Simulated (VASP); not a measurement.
Here is a VASP 6.6.1 calculation.

The input INCAR:

```
PREC = Accurate
ENCUT = 840
EDIFF = 1E-6
ISMEAR = 0
SIGMA = 0.01
LREAL = F
LASPH = T
NELM = 120
ALGO = Normal
ISIF = 2
LWAVE = F
LCHARG = F
GGA = PE
NBANDS = 15
GGA_COMPAT = F
```

The input KPOINTS:

```
Automatic mesh
0
Gamma
  8 8 8
```

File POSCAR:

```
MgO
1.0
    0.0000000000      2.1685658372      2.1685658372
    2.1685658372      0.0000000000      2.1685658372
    2.1685658372      2.1685658372      0.0000000000
Mg O
1 1
Direct
    0.0000000000      0.0000000000      0.0000000000
    0.5000000000      0.5000000000      0.5000000000
```

Potentials or basis: VASP PAW PBE potentials, release 64 (Mg_sv, O).

Command:

```bash
$ cat potpaw_PBE.64/Mg_sv/POTCAR potpaw_PBE.64/O/POTCAR > POTCAR
$ mpirun -np 1 vasp_std > vasp.out
```

(1) What does it give for the band gap on the k mesh?

(2) Predict the pressure.

## Answers

(1) 3.93 eV.

(2) -7.7 GPa.

Caveat: the cell stands under tension.

Timing: the PBE single point behind this (2 atoms in its input) needed 26 s of wall time on one MPI rank of Intel Xeon Platinum 8259CL (Skylake/Cascade Lake). The host was shared with other jobs, which can slow a run.
